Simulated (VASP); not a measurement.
Wanted: the native input for a VASP 6.6.1 run.

| Quantity | Value |
| --- | --- |
| Task | relaxation of cell and atoms |
| Functional | PBE |
| Potentials or basis | VASP PAW PBE potentials, release 64 (Dy_3, Be, Se), 4f in core |
| Cutoff | 600 eV |
| k mesh | 6 × 6 × 2 |
| Occupations | gaussian, width 0.1 eV |
| Spin | no spin polarisation |
| Dipole correction | no |
| Further INCAR settings | ALGO = Normal; EDIFF = 1e-07; IBRION = 2; EDIFFG = -0.04; NSW = 90; ISIF = 3 |

The structure of Dy3Be2Se lies in POSCAR:

```
Dy3Be2Se
1.0
    4.5018356700      0.0000000000      0.0000000000
   -2.2509178300      3.8987040500      0.0000000000
    0.0000000000      0.0000000000      7.9166968100
Dy Be Se
3 2 1
Direct
    0.3333333300      0.6666666700      0.5000000000
    0.6666666700      0.3333333300      0.5000000000
    0.0000000000      0.0000000000      0.0000000000
    0.3333333300      0.6666666700      0.0000000000
    0.6666666700      0.3333333300      0.0000000000
    0.0000000000      0.0000000000      0.5000000000
```

The cell was generated, and may not be a known phase.

The input as run:

INCAR

```
SYSTEM = Dy3Be2Se
PREC = Accurate
ENCUT = 600
EDIFF = 1E-7
ISMEAR = 0
SIGMA = 0.1
LREAL = .FALSE.
LASPH = .TRUE.
NELM = 200
ALGO = Normal
ISIF = 3
LWAVE = .FALSE.
LCHARG = .FALSE.
GGA = PE
IBRION = 2
NSW = 90
EDIFFG = -0.04
GGA_COMPAT = .FALSE.
NELMIN = 4
LMAXMIX = 6
```

KPOINTS

```
regular mesh
0
G
  6 6 2
  0 0 0
```

Potentials or basis: VASP PAW PBE potentials, release 64 (Dy_3, Be, Se), 4f in core.

Command:

```bash
$ cat potpaw_PBE.64/Dy_3/POTCAR potpaw_PBE.64/Be/POTCAR potpaw_PBE.64/Se/POTCAR > POTCAR
$ mpirun -np 1 vasp_std > vasp.out
```

Results of the run:

| Property | Result |
| --- | --- |
| Relaxed volume | 20.92 Å³/atom |
| Relaxed cell | a = 5.057 Å, b = 5.057 Å, c = 5.668 Å, α = 90.00°, β = 90.00°, γ = 120.00° |
| Space group after relaxing (to 0.1 Å) | P6/mmm (No. 191) |
| Pressure after relaxing | -0.1 GPa |
| Band gap on the k mesh | zero (an odd number of electrons rules out a gap without spin polarisation) |

Caveat: the k points lie up to 0.55 Å⁻¹ apart in the final cell, too coarse for converged energies and pressures of a metal; a cell axis changed by over 15 % at a fixed basis, so the end point is rough; spin-orbit coupling is left out, which moves the levels of the heavy elements; the 4f electrons are frozen in the core, so they carry no moment and show no levels; the run has no spin polarisation.

Run time: 6.2 min on 1 thread of Intel(R) Xeon(R) 6975P-C (Granite Rapids), with other jobs on the host, peak memory 0.34 GiB.
